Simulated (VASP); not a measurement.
Set up this calculation in VASP 6.6.1, as the native input.

| Item | Value |
| --- | --- |
| Task | relaxation of the atoms |
| Functional | PBEsol |
| Potentials or basis | VASP PAW PBE potentials, release 64 (Si, C) |
| Cutoff | 520 eV |
| k mesh | 8 × 8 × 6 |
| Occupations | gaussian, width 0.01 eV |
| Spin | no spin polarisation |
| Dipole correction | no |
| Further INCAR settings | ALGO = Normal; EDIFF = 1e-07; IBRION = 2; EDIFFG = -0.002; NSW = 50 |

The structure of SiC lies in POSCAR:

```
SiC
1.0
    3.0757714184      0.0000000000      0.0000000000
   -1.5378857092      2.6636961846      0.0000000000
    0.0000000000      0.0000000000      5.0727747299
Si C
2 2
Direct
    0.3333333333      0.6666666667      0.0045933970
    0.6666666667      0.3333333333      0.5045933970
    0.3333333333      0.6666666667      0.3804066030
    0.6666666667      0.3333333333      0.8804066030
```

This cell differs from its parent crystal: z stretched by +0.5 %, x and y held.

These files were run (other wordings do the same):

INCAR

```
PREC = Accurate ; ENCUT = 520
EDIFF = 1E-7 ; ISMEAR = 0
SIGMA = 0.01 ; LREAL = F
LASPH = T ; NELM = 120
ALGO = Normal ; ISIF = 2
LWAVE = F ; LCHARG = F
GGA = PS ; IBRION = 2
NSW = 50 ; EDIFFG = -0.002
GGA_COMPAT = F ; NELMIN = 4
```

KPOINTS

```
regular mesh
0
Gamma
  8 8 6
```

Potentials or basis: VASP PAW PBE potentials, release 64 (Si, C).

Run with:

```bash
$ cat potpaw_PBE.64/Si/POTCAR potpaw_PBE.64/C/POTCAR > POTCAR
$ mpirun -np 1 vasp_std > vasp.out
```

Results of the run:

| Item | Value |
| --- | --- |
| Energy gained by relaxing | 0.0 meV/atom |
| Ionic steps | 3 |
| Pressure after relaxing | -0.7 GPa |
| Band gap on the k mesh | 2.34 eV (least direct gap 3.88 eV) |

Caveat: the cell differs from its parent crystal (z stretched by +0.5 %, x and y held); the PAW data sets were made with another functional, which shifts forces and pressure a little.

It took 36 s on 1 thread of Intel Xeon 8259CL (shared host), peak memory 0.16 GiB.
